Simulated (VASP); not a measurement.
Here is a VASP 6.6.1 calculation.

File INCAR:

```
SYSTEM = Pd
PREC = Accurate
ENCUT = 600
EDIFF = 1E-8
ISMEAR = -1
SIGMA = 0.05
LREAL = .False.
LASPH = .True.
NELM = 60
ALGO = Fast
ISIF = 3
LWAVE = .False.
LCHARG = .True.
GGA = PS
NBANDS = 11
IBRION = 6
NFREE = 2
POTIM = 0.015
NSW = 1
```

Contents of KPOINTS:

```
regular mesh
0
Gamma
  9 9 9
  0 0 0
```

Contents of POSCAR:

```
Pd
1.0
    0.0000000000      1.9465000000      1.9465000000
    1.9465000000      0.0000000000      1.9465000000
    1.9465000000      1.9465000000      0.0000000000
Pd
1
Direct
    0.0000000000      0.0000000000      0.0000000000
```

Potentials or basis: VASP PAW PBE potentials, release 64 (Pd).

Run with:

```bash
$ cat potpaw_PBE.64/Pd/POTCAR > POTCAR
$ mpirun -np 1 vasp_std > vasp.out
```

**Question.** Predict the elastic constants C11, C12, C44.

**Answer.** 245, 161, 71 GPa.

**Question.** Predict the Voigt bulk modulus.

**Answer.** 189 GPa.

Elastic tensor in Voigt notation (GPa, in the Cartesian axes of the cell as first typed):
```
245 161 161   0   0   0
161 245 161   0   0   0
161 161 245   0   0   0
  0   0   0  71   0   0
  0   0   0   0  71   0
  0   0   0   0   0  71
```

Pressure term: the cell is under a tension of 3.3 GPa (a pressure of −3.3 GPa), the mean of the first three numbers on the first "in kB" line of OUTCAR. By the convention of its IBRION = 6 tables, VASP leaves the pressure out of the nine constants of the upper-left block (C11, C12, …, C33). The slopes of stress against strain, which give the moduli and decide stability, include it. So 3.3 GPa was taken from those nine, and the others, such as C44, are unchanged. That makes C11 245 GPa in place of 248, and the Voigt bulk modulus 189 GPa in place of 192.

Caveat: the cell is under stress, which shifts elastic constants; the PAW data sets were made with another functional, which shifts forces and pressure a little.

Run time: the PBEsol elastic-constant run behind this took 6.3 min on one MPI rank of AMD EPYC 7R43 (Zen 3). The host was shared with other jobs.
